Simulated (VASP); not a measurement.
# ZnO in VASP: notebook

The runs below take ZnO through single point, with PBE+D3(BJ).

Everything below comes from runs of VASP 6.6.1. Logs are shortened: lines on timing, memory, paths and dates and some standing lists are left out, and cuts for length are marked.

### 1 The cell of the first run

The cell holds a slab with vacuum, 2 atoms: a = 3.108 Å, b = 3.108 Å, c = 28.000 Å, α = 90.00°, β = 90.00°, γ = 120.00°.

### 2 Single point, PBE+D3(BJ)

File INCAR:

```
SYSTEM = ZnO
PREC = Accurate
ENCUT = 520
EDIFF = 1E-6
ISMEAR = 0
SIGMA = 0.02
LREAL = .FALSE.
LASPH = .TRUE.
NELM = 120
ALGO = Normal
ISIF = 2
LWAVE = .FALSE.
LCHARG = .FALSE.
LDIPOL = .TRUE.
IDIPOL = 3
DIPOL = 0.5 0.5 0.500
GGA = PE
IVDW = 12
NBANDS = 16
GGA_COMPAT = .FALSE.
NELMDL = -8
```

File KPOINTS:

```
regular mesh
0
G
  9 9 1
  0 0 0
```

File POSCAR:

```
ZnO
1.0
    3.1080000000      0.0000000000      0.0000000000
   -1.5540000000      2.6916069549      0.0000000000
    0.0000000000      0.0000000000     28.0000000000
Zn O
1 1
Direct
    0.3333333333      0.6666666667      0.5101964286
    0.6666666667      0.3333333333      0.4898035714
```

Potentials or basis: VASP PAW PBE potentials, release 64 (Zn, O).

On the command line:

```sh
> cat potpaw_PBE.64/Zn/POTCAR potpaw_PBE.64/O/POTCAR > POTCAR
> mpirun -np 1 vasp_std > vasp.out
```

OUTCAR:

```text
SYSTEM = ZnO
   PREC = Accurate
   ENCUT = 520
   EDIFF = 1E-6
   ISMEAR = 0
   LREAL = .FALSE.
   LASPH = .TRUE.
   NELM = 120
   ISIF = 2
   GGA = PE
   IVDW = 12
   NELMDL = -8
 IVDW          = 12

 ion  position               nearest neighbor table
   1  0.333  0.667  0.510-   2 1.88   2 1.88   2 1.88
   2  0.667  0.333  0.490-   1 1.88   1 1.88   1 1.88

  LATTYP: Found a hexagonal cell.
 ALAT       =     3.1080000000
 C/A-ratio  =     9.0090090090

  Lattice vectors:

 A1 = (   3.1080000000,   0.0000000000,   0.0000000000)
 A2 = (  -1.5540000000,   2.6916069549,   0.0000000000)
 A3 = (   0.0000000000,   0.0000000000,  28.0000000000)

Analysis of symmetry for initial positions (statically):
=====================================================================
 Subroutine PRICEL returns:
 Original cell was already a primitive cell.

 Routine SETGRP: Setting up the symmetry group for a
 hexagonal supercell.

 Subroutine GETGRP returns: Found  6 space group operations
 (whereof  6 operations were pure point group operations)
 out of a pool of 24 trial point group operations.

The static configuration has the point symmetry C_3v.

Analysis of symmetry for dynamics (positions and initial velocities):
=====================================================================
 Subroutine PRICEL returns:
 Original cell was already a primitive cell.

 Routine SETGRP: Setting up the symmetry group for a
 hexagonal supercell.

 Subroutine GETGRP returns: Found  6 space group operations
 (whereof  6 operations were pure point group operations)
 out of a pool of 24 trial point group operations.

The dynamic configuration has the point symmetry C_3v.

 Subroutine INISYM returns: Found  6 space group operations
 (whereof  6 operations are pure point group operations),
 and found     1 'primitive' translations

----------------------------------------------------------------------------------------

                                     Primitive cell

  volume of cell :     234.2344

  direct lattice vectors                    reciprocal lattice vectors
     3.108000000  0.000000000  0.000000000     0.321750322  0.185762635  0.000000000
    -1.554000000  2.691606955  0.000000000     0.000000000  0.371525270  0.000000000
     0.000000000  0.000000000 28.000000000     0.000000000  0.000000000  0.035714286

  length of vectors
     3.108000000  3.108000000 28.000000000     0.371525270  0.371525270  0.035714286

  position of ions in fractional coordinates (direct lattice)
     0.333333333  0.666666667  0.510196429
     0.666666667  0.333333333  0.489803571

  ion indices of the primitive-cell ions
   primitive index   ion index
                 1           1
                 2           2

----------------------------------------------------------------------------------------

 KPOINTS: regular mesh

Automatic generation of k-mesh.
 Grid dimensions read from file:
 generate k-points for:    9    9    1

 Generating k-lattice:

  Cartesian coordinates                     Fractional coordinates (reciprocal lattice)
     0.035750036  0.020640293  0.000000000     0.111111111  0.000000000  0.000000000
     0.000000000  0.041280586  0.000000000     0.000000000  0.111111111  0.000000000
     0.000000000  0.000000000  0.035714286     0.000000000  0.000000000  1.000000000

  Length of vectors
     0.041280586  0.041280586  0.035714286

  Shift w.r.t. Gamma in fractional coordinates (k-lattice)
     0.000000000  0.000000000  0.000000000

 Subroutine IBZKPT returns following result:
 ===========================================

 Found     12 irreducible k-points:

 Following reciprocal coordinates:
            Coordinates               Weight
  0.000000  0.000000  0.000000      1.000000
  0.111111  0.000000  0.000000      6.000000
  0.222222  0.000000  0.000000      6.000000
  0.333333 -0.000000  0.000000      6.000000
  0.444444  0.000000  0.000000      6.000000
  0.111111  0.111111  0.000000      6.000000
  0.222222  0.111111  0.000000     12.000000
  0.333333  0.111111  0.000000     12.000000
  0.444444  0.111111  0.000000      6.000000
  0.222222  0.222222  0.000000      6.000000
  0.333333  0.222222  0.000000     12.000000
  0.333333  0.333333  0.000000      2.000000
   k-points           NKPTS =     12   k-points in BZ     NKDIM =     12   number of bands    NBANDS=     16
   number of dos      NEDOS =    301   number of ions     NIONS =      2
   total plane-waves  NPLWV = 120960
   dimension x,y,z NGX =    24 NGY =   24 NGZ =  210
   dimension x,y,z NGXF=    48 NGYF=   48 NGZF=  420
   ions per type =               1   1
   NGX,Y,Z   is equivalent  to a cutoff of  12.84, 12.84, 12.47 a.u.
   NGXF,Y,Z  is equivalent  to a cutoff of  25.68, 25.68, 24.94 a.u.
 SYSTEM =  ZnO
   PREC   = accura    normal or accurate (medium, high low for compatibility)
   ISTART =      0    job   : 0-new  1-cont  2-samecut
   ICHARG =      2    charge: 1-file 2-atom 10-const
   ISPIN  =      1    spin polarized calculation?
   LNONCOLLINEAR =      F non collinear calculations
   LSORBIT =      F    spin-orbit coupling
   LASPH  =      T    aspherical Exc in radial PAW
   ENCUT  =  520.0 eV  38.22 Ry    6.18 a.u.   5.78  5.78 52.06*2*pi/ulx,y,z
   NELM   =    120;   NELMIN=  2; NELMDL= -8     # of ELM steps
   EDIFF  = 0.1E-05   stopping-criterion for ELM
   LREAL  =      F    real-space projection
   EDIFFG = 0.1E-04   stopping-criterion for IOM
   NSW    =      0    number of steps for IOM
   IBRION =     -1    ionic relax: 0-MD 1-quasi-New 2-CG
   NFREE  =      0    steps in history (QN), initial steepest desc. (CG)
   ISIF   =      2    stress and relaxation
   ISYM   =      2    0-nonsym 1-usesym 2-fastsym
   POTIM  = 0.5000    time-step for ionic-motion
   TEBEG  =    0.0;   TEEND  =   0.0 temperature during run
   PSTRESS=    0.0 pullay stress
   NELECT =      18.0000    total number of electrons
   NUPDOWN=      -1.0000    fix difference up-down
   EMIN   =  10.00;   EMAX   =-10.00  energy-range for DOS
   EFERMI =   0.00;   METHOD = LEGACY
   ISMEAR =     0;   SIGMA  =   0.02  broadening in eV -4-tet -1-fermi 0-gaus
   EFERMI_NEDOS =   21; number of points for ismear=-14 and -15
   IALGO  =     38    algorithm
   IMIX   =      4    mixing-type and parameters
     AMIX     =   0.40;   BMIX     =  1.00
     AMIX_MAG =   1.60;   BMIX_MAG =  1.00
  volume/ion in A,a.u.               =     117.12       790.35
  Fermi-wavevector in a.u.,A,eV,Ry     =   0.696010  1.315268  6.591068  0.484430
  Thomas-Fermi vector in A             =   1.778941
   LORBIT       =      0    0 simple, 1 ext, 2 COOP (PROOUT), +10 PAW based schemes
   GGA     = PE    functional components
   LHFCALC =     F    Hartree Fock is set to
   AEXX    =    0.0000 exact exchange contribution
   IVDW    =    12    specifies the selected vdW correction
   LEPSILON=     F    determine dielectric tensor
   LRPA    =     F    only Hartree local field effects (RPA)
 non-spin polarized calculation
 Gauss-broadening in eV      SIGMA  =   0.02
  energy-cutoff  :      520.00
  volume of cell :      234.23
 maximum number of plane-waves:      6340
 NGX is ok and might be reduce to    24
   NGX = 11   NGY = 11   NGZ =105

 dipolmoment           0.000000      0.000000      0.000000 electrons x Angstroem

 number of electron      17.9999992 magnetization

 dipolmoment           0.000000      0.000000     -0.156764 electrons x Angstroem

 Free energy of the ion-electron system (eV)
  ---------------------------------------------------
  ext. energy  EPLUGINS =         0.00000000
  ---------------------------------------------------
  free energy    TOTEN  =        -7.90656877 eV

  energy without entropy =       -7.90656877  energy(sigma->0) =       -7.90656877

 E-fermi :  -4.4110     XC(G=0):  -1.5794

 val. band max:       -4.5684870008   @ k =   0.0000   0.0000   0.0000
 cond. band min:      -3.5480446425   @ k =   0.0000   0.0000   0.0000
 fundamental gap:      1.0204423583
 Fermi energy:        -4.4109508407

 k-point     1 :       0.0000    0.0000    0.0000
  band No.  band energies     occupation
      1     -22.4190      2.00000
      2     -10.8620      2.00000
      3     -10.8620      2.00000
      4     -10.1479      2.00000
      5      -9.6008      2.00000
      6      -9.6008      2.00000
[... 8 lines left out ...]
     15       2.0330      0.00000
     16       2.3939      0.00000

 k-point     2 :       0.1111    0.0000    0.0000
  band No.  band energies     occupation
      1     -22.3533      2.00000
      2     -10.9026      2.00000
      3     -10.7975      2.00000
      4     -10.1146      2.00000
      5      -9.6379      2.00000
      6      -9.6005      2.00000
[... 8 lines left out ...]
     15       2.2553      0.00000
     16       2.6644      0.00000

 k-point     3 :       0.2222    0.0000    0.0000
  band No.  band energies     occupation
      1     -22.1838      2.00000
      2     -10.9503      2.00000
      3     -10.6306      2.00000
      4     -10.0524      2.00000
      5      -9.6818      2.00000
      6      -9.5865      2.00000
[... 8 lines left out ...]
     15       2.9083      0.00000
     16       3.4535      0.00000

 k-point     4 :       0.3333   -0.0000    0.0000
  band No.  band energies     occupation
      1     -21.9851      2.00000
      2     -10.9100      2.00000
      3     -10.4430      2.00000
      4      -9.9633      2.00000
      5      -9.6559      2.00000
      6      -9.5292      2.00000
[... 8 lines left out ...]
     15       3.8663      0.00000
     16       4.3875      0.00000

 k-point     5 :       0.4444    0.0000    0.0000
  band No.  band energies     occupation
      1     -21.8518      2.00000
      2     -10.8259      2.00000
      3     -10.3325      2.00000
      4      -9.7853      2.00000
      5      -9.5234      2.00000
      6      -9.4466      2.00000
[... 8 lines left out ...]
     15       4.9278      0.00000
     16       5.3862      0.00000

 k-point     6 :       0.1111    0.1111    0.0000
  band No.  band energies     occupation
      1     -22.2357      2.00000
      2     -10.9308      2.00000
      3     -10.6954      2.00000
      4     -10.0691      2.00000
      5      -9.6719      2.00000
      6      -9.5966      2.00000
[... 8 lines left out ...]
     15       2.6957      0.00000
     16       3.1962      0.00000

 k-point     7 :       0.2222    0.1111    0.0000
  band No.  band energies     occupation
      1     -22.0513      2.00000
      2     -10.8876      2.00000
      3     -10.5474      2.00000
      4     -10.0133      2.00000
      5      -9.6672      2.00000
      6      -9.5556      2.00000
[... 8 lines left out ...]
     15       3.5491      0.00000
     16       4.2230      0.00000

 k-point     8 :       0.3333    0.1111    0.0000
  band No.  band energies     occupation
      1     -21.8849      2.00000
      2     -10.7711      2.00000
      3     -10.3949      2.00000
      4      -9.9090      2.00000
      5      -9.6125      2.00000
      6      -9.4419      2.00000
[... 8 lines left out ...]
     15       4.5837      0.00000
     16       5.0521      0.00000

 k-point     9 :       0.4444    0.1111    0.0000
  band No.  band energies     occupation
      1     -21.8180      2.00000
      2     -10.7140      2.00000
      3     -10.3227      2.00000
      4      -9.7802      2.00000
      5      -9.5344      2.00000
      6      -9.2957      2.00000
[... 8 lines left out ...]
     15       4.7629      0.00000
     16       5.3938      0.00000

 k-point    10 :       0.2222    0.2222    0.0000
  band No.  band energies     occupation
      1     -21.8987      2.00000
      2     -10.6569      2.00000
      3     -10.4917      2.00000
      4      -9.9917      2.00000
      5      -9.6234      2.00000
      6      -9.4359      2.00000
[... 8 lines left out ...]
     15       4.2491      0.00000
     16       4.7087      0.00000

 k-point    11 :       0.3333    0.2222    0.0000
  band No.  band energies     occupation
      1     -21.7981      2.00000
      2     -10.5360      2.00000
      3     -10.2857      2.00000
      4      -9.9319      2.00000
      5      -9.5877      2.00000
      6      -9.2160      2.00000
[... 8 lines left out ...]
     15       5.2386      0.00000
     16       5.6370      0.00000

 k-point    12 :       0.3333    0.3333    0.0000
  band No.  band energies     occupation
      1     -21.7643      2.00000
      2     -10.4861      2.00000
      3     -10.0271      2.00000
      4     -10.0251      2.00000
      5      -9.6024      2.00000
      6      -8.9819      2.00000
[... 8 lines left out ...]
     15       5.9691      0.00000
     16       6.0541      0.00000

------------------------ aborting loop because EDIFF is reached ----------------------------------------

 vacuum level on the upper side and lower side of the slab       (xc-potential included)        -1.672         1.654

 Edisp (eV)   -0.17983

 E8    (eV) :    -0.0719

  FORCE on cell =-STRESS in cart. coord.  units (eV):
  Direction    XX          YY          ZZ          XY          YZ          ZX
  --------------------------------------------------------------------------------------
  -------------------------------------------------------------------------------------
  Total       2.26187     2.26187    -0.80339    -0.00000     0.00000     0.00000
  in kB      15.47135    15.47135    -5.49524    -0.00000     0.00000     0.00000
  external pressure =        8.48 kB  Pullay stress =        0.00 kB

 VOLUME and BASIS-vectors are now :
 -----------------------------------------------------------------------------
  energy-cutoff  :      520.00
  volume of cell :      234.23
      direct lattice vectors                 reciprocal lattice vectors
     3.108000000  0.000000000  0.000000000     0.321750322  0.185762635  0.000000000
    -1.554000000  2.691606955  0.000000000     0.000000000  0.371525270  0.000000000
     0.000000000  0.000000000 28.000000000     0.000000000  0.000000000  0.035714286

 POSITION                                       TOTAL-FORCE (eV/Angst)
 -----------------------------------------------------------------------------------
     -0.00000      1.79440     14.28550        -0.000000     -0.000000     -1.384019
      1.55400      0.89720     13.71450         0.000000      0.000000      1.384019
 -----------------------------------------------------------------------------------
    total drift:                                0.000001     -0.000001     -0.003683

  FREE ENERGIE OF THE ION-ELECTRON SYSTEM (eV)
  ---------------------------------------------------
  free  energy   TOTEN  =        -8.0864015885 eV

  energy  without entropy=       -8.0864015885  energy(sigma->0) =       -8.08640159

 vacuum level on the upper side and lower side of the slab        -1.046         2.345
```

Run time: 57 s. Hardware: 1 thread of Intel Xeon 8481C, shared host; peak memory 0.36 GiB.

What came out:

```yaml
Free_energy: -8.0864 eV
Largest_force: 1.384 eV/Å
Band_gap_on_the_k_mesh: 1.02 eV
Dispersion_energy_per_atom: -0.090 eV
```

Forces on the atoms (eV/Å):
```
Zn   0.000  0.000 -1.384
O    0.000  0.000  1.384
```

(Continued in part 2 of 3.)
